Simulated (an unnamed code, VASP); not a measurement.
One calculation of MoSe2, two programs

```
Mo Se
1.0
     3.07200    0.00000    0.00000
    -1.53600    2.66043    0.00000
     0.00000    0.00000   32.00000
Mo Se
1 2
Direct
  0.00000 0.00000 0.50000
  0.33333 0.66667 0.55659
  0.66667 0.33333 0.44341
```

Alike in both runs: task single point; functional PBE; dispersion D3(BJ); k mesh 15 × 15 × 1; occupations gaussian, width 0.1 eV; no spin polarisation.

|  | VASP | unnamed code |
| --- | --- | --- |
| version | VASP 6.6.1 | unnamed code |
| potentials or method | VASP PAW PBE potentials, release 64 (Mo_sv, Se) | scalar-relativistic, plane waves, PAW |
| plane-wave cutoff (eV) | 400 | 420 |
| valence electrons in the cell | 26 | 46 |

```csv
,VASP,unnamed code,unnamed code less VASP
gap on the k mesh at the Fermi level (eV),none,none,-
rms of the force components (eV/Å),0.027,0.048,+0.0202
"work function, face that differs most (eV)",4.63,4.63,-0.003
```

Atom by atom the forces differ by 0.020 eV/Å (rms over components). A gap of «none» marks a metal or a gap that the smearing closes. VASP's potentials hold 26 valence electrons a cell and the unnamed code's 46, so a difference there can come from the potentials and not from the codes.

Run times:

|  | VASP | unnamed code |
| --- | --- | --- |
| wall time | not given | 5.2 s |
| run on | 1 core | 2 threads |
| processor | AMD EPYC 7R13 | Intel Xeon 6975P-C (Granite Rapids) |
| launch command | `mpirun -np 1 vasp_std > vasp.out` | `dft run input.yaml --threads 2 --pin off --max-ram 6144MiB --backend cpu --events-out ev --progress --plain --runs-dir out` |

Each run was timed once on a shared host, so it is rough. A time includes anything else that the run computed. The unnamed code was a development build.
